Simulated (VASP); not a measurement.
A run of VASP 6.6.1:

File INCAR:

```
SYSTEM = Ag
ALGO = Normal ; EDIFF = 1E-6
ENCUT = 500 ; GGA_COMPAT = .FALSE.
ISMEAR = 1 ; LASPH = .TRUE.
LCHARG = .FALSE. ; LMAXMIX = 4
LMIXTAU = .TRUE. ; LREAL = .FALSE.
LWAVE = .FALSE. ; METAGGA = MS2
NBANDS = 16 ; NELM = 120
PREC = Accurate ; SIGMA = 0.05
```

The input KPOINTS:

```
Automatic mesh
0
Gamma
  26 26 26
  0 0 0
```

The input KPOINTS_OPT:

```
path GXWKGLUWLK,UX
12
line-mode
reciprocal
 0.0000000000  0.0000000000  0.0000000000  G
 0.5000000000  0.0000000000  0.5000000000  X

 0.5000000000  0.0000000000  0.5000000000  X
 0.5000000000  0.2500000000  0.7500000000  W

 0.5000000000  0.2500000000  0.7500000000  W
 0.3750000000  0.3750000000  0.7500000000  K

 0.3750000000  0.3750000000  0.7500000000  K
 0.0000000000  0.0000000000  0.0000000000  G

 0.0000000000  0.0000000000  0.0000000000  G
 0.5000000000  0.5000000000  0.5000000000  L

 0.5000000000  0.5000000000  0.5000000000  L
 0.6250000000  0.2500000000  0.6250000000  U

 0.6250000000  0.2500000000  0.6250000000  U
 0.5000000000  0.2500000000  0.7500000000  W

 0.5000000000  0.2500000000  0.7500000000  W
 0.5000000000  0.5000000000  0.5000000000  L

 0.5000000000  0.5000000000  0.5000000000  L
 0.3750000000  0.3750000000  0.7500000000  K

 0.6250000000  0.2500000000  0.6250000000  U
 0.5000000000  0.0000000000  0.5000000000  X
```

The input POSCAR:

```
Ag
1.0
    0.0000000000      2.0427500000      2.0427500000
    2.0427500000      0.0000000000      2.0427500000
    2.0427500000      2.0427500000      0.0000000000
Ag
1
Direct
    0.0000000000      0.0000000000      0.0000000000
```

Potentials or basis: VASP PAW PBE potentials, release 64 (Ag).

Run with:

```console
$ cat potpaw_PBE.64/Ag/POTCAR > POTCAR
$ mpirun -np 1 vasp_std > vasp.out
```

Hardware: 1 thread of Intel(R) Xeon(R) Platinum 8259CL CPU @ 2.50GHz (Skylake/Cascade Lake), with other jobs on the host.

Problem. Estimate the wall time of this run.

Solution. Wall time 8.5 min on 1 thread of Intel(R) Xeon(R) Platinum 8259CL CPU @ 2.50GHz (Skylake/Cascade Lake), on a shared host, peak memory 0.31 GiB. Counts: k points 511.
